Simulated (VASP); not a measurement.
# MgMoH4 (P4/mmm) in VASP: a series of runs

MgMoH4 is run at these levels: PBE; tasks: single point, relaxation of shape and atoms at fixed volume.

Program: VASP 6.6.1. These are calculated values, not measurements. Logs are shortened: lines on timing, memory, paths and dates and some standing lists are left out, and cuts for length are marked.

**1. The cell of the first run**

It takes space group P4/mmm (No. 123, tetragonal). Conventional cell: a = 3.151 Å, b = 3.151 Å, c = 4.488 Å, α = 90.00°, β = 90.00°, γ = 90.00°. Within 2.6 Å of Mg (site symmetry 4/mmm) lie 8 H at 2.00 Å. Within 2.5 Å of H (site symmetry 2mm) lie 2 Mo at 1.88 Å and 2 Mg at 2.00 Å and 6 H at 2.04 to 2.45 Å. Mo (site symmetry 4/mmm) has 8 H at 1.88 Å within 2.5 Å.

**2. Single point, PBE (7.43 Å³/atom)**

File INCAR:

```
SYSTEM = MgMoH4
PREC = Accurate
ENCUT = 520
EDIFF = 1E-7
ISMEAR = 0
SIGMA = 0.1
LREAL = .FALSE.
LASPH = .TRUE.
NELM = 80
ALGO = Normal
ISIF = 2
LWAVE = .FALSE.
LCHARG = .FALSE.
GGA = PE
NBANDS = 19
```

File KPOINTS:

```
regular mesh
0
G
  12 12 8
  0 0 0
```

File POSCAR:

```
MgMoH4
1.0
    3.1510118073      0.0000000000      0.0000000000
    0.0000000000      3.1510118073      0.0000000000
    0.0000000000      0.0000000000      4.4882280776
Mg H Mo
1 4 1
Direct
    0.5000000000      0.5000000000      0.5000000000
    0.5000000000      0.0000000000      0.2272799007
    0.0000000000      0.5000000000      0.7727200993
    0.5000000000      0.0000000000      0.7727200993
    0.0000000000      0.5000000000      0.2272799007
    0.0000000000      0.0000000000      0.0000000000
```

Potentials or basis: VASP PAW PBE potentials, release 64 (Mg, H, Mo_sv).

The run is started by

```sh
cat potpaw_PBE.64/Mg/POTCAR potpaw_PBE.64/H/POTCAR potpaw_PBE.64/Mo_sv/POTCAR > POTCAR
mpirun -np 1 vasp_std > vasp.out
```

OUTCAR:

```text
SYSTEM = MgMoH4
   PREC = Accurate
   ENCUT = 520
   EDIFF = 1E-7
   ISMEAR = 0
   LREAL = .FALSE.
   LASPH = .TRUE.
   NELM = 80
   ISIF = 2
   GGA = PE

 ion  position               nearest neighbor table
   1  0.500  0.500  0.500-   2 2.00   3 2.00   4 2.00   5 2.00   2 2.00   4 2.00   3 2.00   5 2.00
                             6 3.16   6 3.16   6 3.16   6 3.16   6 3.16   6 3.16   6 3.16   6 3.16
   2  0.500  0.000  0.227-   6 1.88   6 1.88   1 2.00   1 2.00
   3  0.000  0.500  0.773-   6 1.88   6 1.88   1 2.00   1 2.00
   4  0.500  0.000  0.773-   6 1.88   6 1.88   1 2.00   1 2.00
   5  0.000  0.500  0.227-   6 1.88   6 1.88   1 2.00   1 2.00
   6  0.000  0.000  0.000-   2 1.88   3 1.88   4 1.88   5 1.88   3 1.88   5 1.88   2 1.88   4 1.88
                             1 3.16   1 3.16   1 3.16   1 3.16   1 3.16   1 3.16   1 3.16   1 3.16

  LATTYP: Found a simple tetragonal cell.
 ALAT       =     3.1510118073
 C/A-ratio  =     1.4243767882

  Lattice vectors:

 A1 = (   3.1510118073,   0.0000000000,   0.0000000000)
 A2 = (   0.0000000000,   3.1510118073,   0.0000000000)
 A3 = (   0.0000000000,   0.0000000000,   4.4882280776)

Analysis of symmetry for initial positions (statically):
=====================================================================
 Subroutine PRICEL returns:
 Original cell was already a primitive cell.

 Routine SETGRP: Setting up the symmetry group for a
 simple tetragonal supercell.

 Subroutine GETGRP returns: Found 16 space group operations
 (whereof 16 operations were pure point group operations)
 out of a pool of 16 trial point group operations.

The static configuration has the point symmetry D_4h.

Analysis of symmetry for dynamics (positions and initial velocities):
=====================================================================
 Subroutine PRICEL returns:
 Original cell was already a primitive cell.

 Routine SETGRP: Setting up the symmetry group for a
 simple tetragonal supercell.

 Subroutine GETGRP returns: Found 16 space group operations
 (whereof 16 operations were pure point group operations)
 out of a pool of 16 trial point group operations.

The dynamic configuration has the point symmetry D_4h.

 Subroutine INISYM returns: Found 16 space group operations
 (whereof 16 operations are pure point group operations),
 and found     1 'primitive' translations

----------------------------------------------------------------------------------------

                                     Primitive cell

  volume of cell :      44.5631

  direct lattice vectors                    reciprocal lattice vectors
     3.151011807  0.000000000  0.000000000     0.317358379  0.000000000  0.000000000
     0.000000000  3.151011807  0.000000000     0.000000000  0.317358379  0.000000000
     0.000000000  0.000000000  4.488228078     0.000000000  0.000000000  0.222805076

  length of vectors
     3.151011807  3.151011807  4.488228078     0.317358379  0.317358379  0.222805076

  position of ions in fractional coordinates (direct lattice)
     0.500000000  0.500000000  0.500000000
     0.500000000  0.000000000  0.227279901
     0.000000000  0.500000000  0.772720099
     0.500000000  0.000000000  0.772720099
     0.000000000  0.500000000  0.227279901
     0.000000000  0.000000000  0.000000000

  ion indices of the primitive-cell ions
   primitive index   ion index
                 1           1
                 2           2
                 3           3
                 4           4
                 5           5
                 6           6

----------------------------------------------------------------------------------------

 KPOINTS: regular mesh

Automatic generation of k-mesh.
 Grid dimensions read from file:
 generate k-points for:   12   12    8

 Generating k-lattice:

  Cartesian coordinates                     Fractional coordinates (reciprocal lattice)
     0.026446532  0.000000000  0.000000000     0.083333333  0.000000000  0.000000000
     0.000000000  0.026446532  0.000000000     0.000000000  0.083333333  0.000000000
     0.000000000  0.000000000  0.027850635     0.000000000  0.000000000  0.125000000

  Length of vectors
     0.026446532  0.026446532  0.027850635

  Shift w.r.t. Gamma in fractional coordinates (k-lattice)
     0.000000000  0.000000000  0.000000000

 Subroutine IBZKPT returns following result:
 ===========================================

 Found    140 irreducible k-points:

 Following reciprocal coordinates:
            Coordinates               Weight
  0.000000  0.000000  0.000000      1.000000
  0.083333  0.000000  0.000000      4.000000
  0.166667  0.000000  0.000000      4.000000
  0.250000  0.000000  0.000000      4.000000
  0.333333  0.000000  0.000000      4.000000
  0.416667  0.000000  0.000000      4.000000
[... 16 lines left out ...]
  0.333333  0.333333  0.000000      4.000000
  0.416667  0.333333  0.000000      8.000000
 [... further k-points ...]
   k-points           NKPTS =    140   k-points in BZ     NKDIM =    140   number of bands    NBANDS=     19
   number of dos      NEDOS =    301   number of ions     NIONS =      6
   total plane-waves  NPLWV =  20736
   dimension x,y,z NGX =    24 NGY =   24 NGZ =   36
   dimension x,y,z NGXF=    48 NGYF=   48 NGZF=   72
   ions per type =               1   4   1
   NGX,Y,Z   is equivalent  to a cutoff of  12.66, 12.66, 13.33 a.u.
   NGXF,Y,Z  is equivalent  to a cutoff of  25.32, 25.32, 26.67 a.u.
 SYSTEM =  MgMoH4
   PREC   = accura    normal or accurate (medium, high low for compatibility)
   ISTART =      0    job   : 0-new  1-cont  2-samecut
   ICHARG =      2    charge: 1-file 2-atom 10-const
   ISPIN  =      1    spin polarized calculation?
   LNONCOLLINEAR =      F non collinear calculations
   LSORBIT =      F    spin-orbit coupling
   LASPH  =      T    aspherical Exc in radial PAW
   ENCUT  =  520.0 eV  38.22 Ry    6.18 a.u.   5.86  5.86  8.35*2*pi/ulx,y,z
   NELM   =     80;   NELMIN=  2; NELMDL= -5     # of ELM steps
   EDIFF  = 0.1E-06   stopping-criterion for ELM
   LREAL  =      F    real-space projection
   EDIFFG = 0.1E-05   stopping-criterion for IOM
   NSW    =      0    number of steps for IOM
   IBRION =     -1    ionic relax: 0-MD 1-quasi-New 2-CG
   NFREE  =      0    steps in history (QN), initial steepest desc. (CG)
   ISIF   =      2    stress and relaxation
   ISYM   =      2    0-nonsym 1-usesym 2-fastsym
   POTIM  = 0.5000    time-step for ionic-motion
   TEBEG  =    0.0;   TEEND  =   0.0 temperature during run
   PSTRESS=    0.0 pullay stress
   NELECT =      20.0000    total number of electrons
   NUPDOWN=      -1.0000    fix difference up-down
   EMIN   =  10.00;   EMAX   =-10.00  energy-range for DOS
   EFERMI =   0.00;   METHOD = LEGACY
   ISMEAR =     0;   SIGMA  =   0.10  broadening in eV -4-tet -1-fermi 0-gaus
   EFERMI_NEDOS =   21; number of points for ismear=-14 and -15
   IALGO  =     38    algorithm
   IMIX   =      4    mixing-type and parameters
     AMIX     =   0.40;   BMIX     =  1.00
     AMIX_MAG =   1.60;   BMIX_MAG =  1.00
  volume/ion in A,a.u.               =       7.43        50.12
  Fermi-wavevector in a.u.,A,eV,Ry     =   1.253410  2.368602 21.375252  1.571037
  Thomas-Fermi vector in A             =   2.387264
   LORBIT       =      0    0 simple, 1 ext, 2 COOP (PROOUT), +10 PAW based schemes
   GGA     = PE    functional components
   LHFCALC =     F    Hartree Fock is set to
   AEXX    =    0.0000 exact exchange contribution
   IVDW    =     0    specifies the selected vdW correction
   LEPSILON=     F    determine dielectric tensor
   LRPA    =     F    only Hartree local field effects (RPA)
 non-spin polarized calculation
 Gauss-broadening in eV      SIGMA  =   0.10
  energy-cutoff  :      520.00
  volume of cell :       44.56
 maximum number of plane-waves:      1224
 NGX is ok and might be reduce to    24

 number of electron      20.0000000 magnetization

 Free energy of the ion-electron system (eV)
  ---------------------------------------------------
  ext. energy  EPLUGINS =         0.00000000
  ---------------------------------------------------
  free energy    TOTEN  =       -26.16580582 eV

  energy without entropy =      -26.15421092  energy(sigma->0) =      -26.16000837

 E-fermi :   6.7943     XC(G=0): -11.0488

 val. band max:        6.7937332402   @ k =   0.0833   0.0833   0.1250
 cond. band min:       6.7946824861   @ k =   0.4167   0.0000   0.2500
 fundamental gap:      0.0009492458
 Fermi energy:         6.7942696042

 k-point     1 :       0.0000    0.0000    0.0000
  band No.  band energies     occupation
      1     -54.1854      2.00000
      2     -28.2670      2.00000
      3     -28.2380      2.00000
      4     -28.2380      2.00000
      5      -4.3515      2.00000
      6       0.1274      2.00000
[... 11 lines left out ...]
     18      20.8818      0.00000
     19      21.3080      0.00000

 k-point     2 :       0.0833    0.0000    0.0000
  band No.  band energies     occupation
      1     -54.1838      2.00000
      2     -28.2638      2.00000
      3     -28.2598      2.00000
      4     -28.2365      2.00000
      5      -4.2379      2.00000
      6       0.1633      2.00000
[... 11 lines left out ...]
     18      19.9832      0.00000
     19      20.1344      0.00000

 k-point     3 :       0.1667    0.0000    0.0000
  band No.  band energies     occupation
      1     -54.1795      2.00000
      2     -28.3189      2.00000
      3     -28.2554      2.00000
      4     -28.2324      2.00000
      5      -3.9087      2.00000
      6       0.2395      2.00000
[... 11 lines left out ...]
     18      18.9007      0.00000
     19      20.2547      0.00000

 k-point     4 :       0.2500    0.0000    0.0000
  band No.  band energies     occupation
      1     -54.1736      2.00000
      2     -28.3987      2.00000
      3     -28.2437      2.00000
      4     -28.2268      2.00000
      5      -3.3962      2.00000
      6       0.2663      2.00000
[... 11 lines left out ...]
     18      17.9923      0.00000
     19      18.8855      0.00000

 k-point     5 :       0.3333    0.0000    0.0000
  band No.  band energies     occupation
      1     -54.1677      2.00000
      2     -28.4776      2.00000
      3     -28.2321      2.00000
      4     -28.2212      2.00000
      5      -2.7536      2.00000
      6       0.1270      2.00000
[... 11 lines left out ...]
     18      17.5869      0.00000
     19      17.9207      0.00000
[... 334 lines left out ...]
      2     -28.5194      2.00000
      3     -28.3736      2.00000
      4     -28.2010      2.00000
      5      -1.0599      2.00000
      6       0.3983      2.00000
[... 11 lines left out ...]
     18      14.6149      0.00000
     19      18.9711      0.00000

 k-point    22 :       0.5000    0.2500    0.0000
  band No.  band energies     occupation
      1     -54.1503      2.00000
      2     -28.5399      2.00000
      3     -28.3718      2.00000
      4     -28.1979      2.00000
      5      -0.5605      2.00000
      6       0.0382      2.00000
[... 11 lines left out ...]
     18      14.3223      0.00000
     19      18.5134      0.00000

 k-point    23 :       0.3333    0.3333    0.0000
  band No.  band energies     occupation
      1     -54.1503      2.00000
      2     -28.4577      2.00000
      3     -28.4538      2.00000
      4     -28.1980      2.00000
      5      -1.1237      2.00000
      6       0.6912      2.00000
[... 11 lines left out ...]
     18      14.9666      0.00000
     19      18.9280      0.00000

 k-point    24 :       0.4167    0.3333    0.0000
  band No.  band energies     occupation
      1     -54.1460      2.00000
      2     -28.5117      2.00000
      3     -28.4504      2.00000
      4     -28.1897      2.00000
      5      -0.4181      2.00000
      6       0.6588      2.00000
[... 11 lines left out ...]
     18      14.1313      0.00000
     19      17.8799      0.00000

 [... further k-points ...]

------------------------ aborting loop because EDIFF is reached ----------------------------------------

  FORCE on cell =-STRESS in cart. coord.  units (eV):
  Direction    XX          YY          ZZ          XY          YZ          ZX
  --------------------------------------------------------------------------------------
  -------------------------------------------------------------------------------------
  Total        0.9902614      0.9902614      0.9659610      0.0000000      0.0000000      0.0000000
  in kB       35.6029054     35.6029054     34.7292349      0.0000000      0.0000000      0.0000000
  external PRESSURE =      35.3116819 kB  Pullay stress =       0.0000000 kB

 VOLUME and BASIS-vectors are now :
 -----------------------------------------------------------------------------
  energy-cutoff  :      520.00
  volume of cell :       44.56
      direct lattice vectors                 reciprocal lattice vectors
     3.151011807  0.000000000  0.000000000     0.317358379  0.000000000  0.000000000
     0.000000000  3.151011807  0.000000000     0.000000000  0.317358379  0.000000000
     0.000000000  0.000000000  4.488228078     0.000000000  0.000000000  0.222805076

 POSITION                                       TOTAL-FORCE (eV/Angst)
 -----------------------------------------------------------------------------------
      1.57551      1.57551      2.24411        -0.000000     -0.000000      0.000000
      1.57551      0.00000      1.02008        -0.000000     -0.000000      0.010669
      0.00000      1.57551      3.46814         0.000000      0.000000     -0.010669
      1.57551      0.00000      3.46814        -0.000000     -0.000000     -0.010669
      0.00000      1.57551      1.02008        -0.000000      0.000000      0.010669
      0.00000      0.00000      0.00000        -0.000000     -0.000000      0.000000
 -----------------------------------------------------------------------------------
    total drift:                                0.000000      0.000000      0.000000

  FREE ENERGIE OF THE ION-ELECTRON SYSTEM (eV)
  ---------------------------------------------------
  free  energy   TOTEN  =       -26.1658058172 eV

  energy  without entropy=      -26.1542109186  energy(sigma->0) =      -26.16000837
```

Wall time 45 s (1 thread of Intel Xeon Platinum 8488C (Sapphire Rapids), shared host); peak memory 0.25 GiB.

Results:

* Free energy: -26.1658 eV
* Pressure: 3.5 GPa
* Largest force: 0.011 eV/Å
* Band gap on the k mesh: zero (bands 10 and 11 overlap by 0.78 eV)

Forces in eV/Å, atoms in the order of the input:
```
Mg   0.000  0.000  0.000
H    0.000  0.000  0.011
H    0.000  0.000 -0.011
H    0.000  0.000 -0.011
H    0.000  0.000  0.011
Mo   0.000  0.000  0.000
```

Stress tensor (GPa, compression positive):
```
3.56 0.00 0.00
0.00 3.56 0.00
0.00 0.00 3.47
```

Caveat: the cell stands under pressure.

**3. Relaxation of shape and atoms at fixed volume, PBE (6.97 Å³/atom)**

This run uses another cell than the first one, of 6.97 Å³/atom.

File INCAR:

```
SYSTEM = MgMoH4
PREC     = Accurate       ! precision mode
ENCUT    = 600            ! plane-wave cutoff, eV
EDIFF    = 1E-6           ! SCF threshold, eV
ISMEAR   = 0              ! smearing method
SIGMA    = 0.1            ! smearing width, eV
LREAL    = .False.        ! projectors in reciprocal space
LASPH    = .True.         ! aspherical terms in the spheres
NELM     = 60             ! most SCF steps
ALGO     = Normal         ! electronic algorithm
ISIF     = 4              ! what is computed and relaxed
LWAVE    = .False.        ! write WAVECAR
LCHARG   = .False.        ! write CHGCAR
GGA      = PE             ! functional
IBRION   = 2              ! ionic algorithm
NSW      = 50             ! ionic steps
EDIFFG   = -0.01          ! ionic threshold
```

File KPOINTS:

```
regular mesh
0
Gamma
  12 12 8
  0 0 0
```

File POSCAR:

```
MgMoH4
1.0
    3.0881878039      0.0000000000      0.0000000000
    0.0000000000      3.0881878039      0.0000000000
    0.0000000000      0.0000000000      4.3836637129
Mg H Mo
1 4 1
Direct
    0.5000000000      0.5000000000      0.5000000000
    0.5000000000      0.0000000000      0.2295600767
    0.0000000000      0.5000000000      0.7704399233
    0.5000000000      0.0000000000      0.7704399233
    0.0000000000      0.5000000000      0.2295600767
    0.0000000000      0.0000000000      0.0000000000
```

Potentials or basis: VASP PAW PBE potentials, release 64 (Mg, H, Mo_sv).

The run is started by

```sh
cat potpaw_PBE.64/Mg/POTCAR potpaw_PBE.64/H/POTCAR potpaw_PBE.64/Mo_sv/POTCAR > POTCAR
mpirun -np 1 vasp_std > vasp.out
```

Wall time 2 min (1 thread of Intel Xeon Platinum 8488C (Sapphire Rapids), shared host); peak memory 0.27 GiB.

It converged, with:

```yaml
Free_energy: -26.0279 eV
Energy_gained_by_relaxing: 0.4 meV/atom
Ionic_steps: 3
Pressure_after_relaxing: 13.0 GPa
Band_gap_on_the_k_mesh: zero (bands 10 and 11 overlap by 0.86 eV)
```

Stress tensor (GPa, compression positive):
```
13.05  0.00  0.00
 0.00 13.05  0.00
 0.00  0.00 12.92
```

The path:
| step | energy change (eV) | largest force (eV/Å) | pressure (GPa) | volume (Å³) |
| --- | --- | --- | --- | --- |
| 1 | 0.0000 | 0.0898 | 13.47 | 41.81 |
| 2 | -0.0014 | 0.0555 | 13.28 | 41.81 |
| 3 | -0.0023 | 0.0004 | 13.01 | 41.81 |

Final structure:
```
CELL_PARAMETERS angstrom
3.09188 0.00000 0.00000
0.00000 3.09188 0.00000
0.00000 0.00000 4.37320
ATOMIC_POSITIONS crystal
Mg 0.50000 0.50000 0.50000
H 0.50000 0.00000 0.23215
H 0.00000 0.50000 0.76785
H 0.50000 0.00000 0.76785
H 0.00000 0.50000 0.23215
Mo 0.00000 0.00000 0.00000
```

Levels at points of the mesh, in eV from the Fermi level:
```csv
k point,band 6,band 7,band 8,band 9,band 10,band 11,band 12,band 13,band 14
"(0.00, 0.00, 0.00)",-6.96,-5.95,-3.60,-0.26,-0.26,0.16,1.35,4.16,5.04
"(0.50, 0.00, 0.00)",-7.54,-6.93,-3.27,-2.70,-0.49,0.16,2.75,3.80,6.60
"(0.50, 0.50, 0.00)",-6.30,-5.95,-5.95,-4.43,-1.89,2.14,4.81,5.01,5.14
"(0.00, 0.00, 0.50)",-9.26,-6.60,-1.74,-1.46,-0.55,-0.55,1.37,5.20,7.51
"(0.50, 0.00, 0.50)",-7.72,-6.04,-5.77,-0.80,-0.46,-0.08,3.05,3.10,6.18
"(0.50, 0.50, 0.50)",-7.41,-4.43,-4.43,-4.08,0.22,1.77,1.92,2.15,4.04
```
